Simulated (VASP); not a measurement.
Wanted: the native input for a VASP 6.6.1 run.

```yaml
Task: single point
Functional: PBEsol
Potentials_or_basis: VASP PAW PBE potentials, release 64 (Al, H)
Cutoff: 500 eV
k_mesh: 12 × 12 × 10
Occupations: gaussian, width 0.1 eV
Spin: no spin polarisation
Dipole_correction: no
Further_INCAR_settings: ALGO = Normal; EDIFF = 1e-06; NBANDS = 13
```

The structure of AlH5 lies in POSCAR:

```
AlH5
1.0
    3.1828955268      0.0000000000      0.0000000000
   -1.5914477634      2.7564683839      0.0000000000
    0.0000000000      0.0000000000      3.5974535134
Al H
1 5
Direct
    0.0000000000      0.0000000000      0.0000000000
    0.5000000000      0.0000000000      0.5000000000
    0.5000000000      0.5000000000      0.5000000000
    0.0000000000      0.5000000000      0.5000000000
    0.3333333333      0.6666666667      0.0000000000
    0.6666666667      0.3333333333      0.0000000000
```

These files were run (other wordings do the same):

INCAR

```
PREC = Accurate
ENCUT = 500
EDIFF = 1E-6
ISMEAR = 0
SIGMA = 0.1
LREAL = F
LASPH = T
NELM = 120
ALGO = Normal
ISIF = 2
LWAVE = F
LCHARG = F
GGA = PS
NBANDS = 13
GGA_COMPAT = F
```

KPOINTS

```
regular mesh
0
Gamma
  12 12 10
```

Potentials or basis: VASP PAW PBE potentials, release 64 (Al, H).

Command:

```bash
$ cat potpaw_PBE.64/Al/POTCAR potpaw_PBE.64/H/POTCAR > POTCAR
$ mpirun -np 1 vasp_std > vasp.out
```

Results of the run:

```
Pressure               : -0.3 GPa
Band gap on the k mesh : zero (bands 4 and 5 overlap by 7.82 eV)
```

Caveat: the PAW data sets were made with another functional, which shifts forces and pressure a little.

Run time: 22 s on 1 thread of Intel Xeon 8481C (shared host), peak memory 0.16 GiB.
